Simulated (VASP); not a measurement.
A run of VASP 6.6.1:

INCAR

```
PREC     = Accurate       # precision mode
ENCUT    = 520            # plane-wave cutoff, eV
EDIFF    = 1E-7           # SCF threshold, eV
ISMEAR   = 0              # smearing method
SIGMA    = 0.01           # smearing width, eV
LREAL    = F              # projectors in reciprocal space
LASPH    = T              # aspherical terms in the spheres
NELM     = 100            # most SCF steps
ALGO     = Normal         # electronic algorithm
ISIF     = 2              # what is computed and relaxed
LWAVE    = F              # write WAVECAR
LCHARG   = F              # write CHGCAR
LDIPOL   = T            
IDIPOL   = 3            
DIPOL    = 0.5 0.5 0.293
GGA      = PE             # functional
IVDW     = 12             # dispersion correction
NBANDS   = 26             # bands
```

The input KPOINTS:

```
regular mesh
0
Gamma
  12 12 1
```

The input POSCAR:

```
SiGe
1.0
    3.9227829522      0.0000002696      0.0000000000
   -1.9613917095      3.3972295554      0.0000000000
    0.0000000000      0.0000000000     32.4088004400
Si Ge
2 2
Direct
    0.6666666667      0.3333333333      0.2316540115
    0.0000000000      0.0000000000      0.3327883312
    0.3333333333      0.6666666667      0.2536250691
    0.3333333333      0.6666666667      0.3544536159
```

Potentials or basis: VASP PAW PBE potentials, release 64 (Si, Ge_d).

Run with:

```console
$ cat potpaw_PBE.64/Si/POTCAR potpaw_PBE.64/Ge_d/POTCAR > POTCAR
$ mpirun -np 1 vasp_std > vasp.out
```

Hardware: 1 thread of AMD EPYC 7R43 64-Core Processor (Zen 3), with other jobs on the host.

Task: How long does it take, and how much memory?

Result: Run time: 11 min on 1 thread of AMD EPYC 7R43 64-Core Processor (Zen 3), on a shared host, peak memory 0.55 GiB. Counts: scf iterations 26, k points 19.
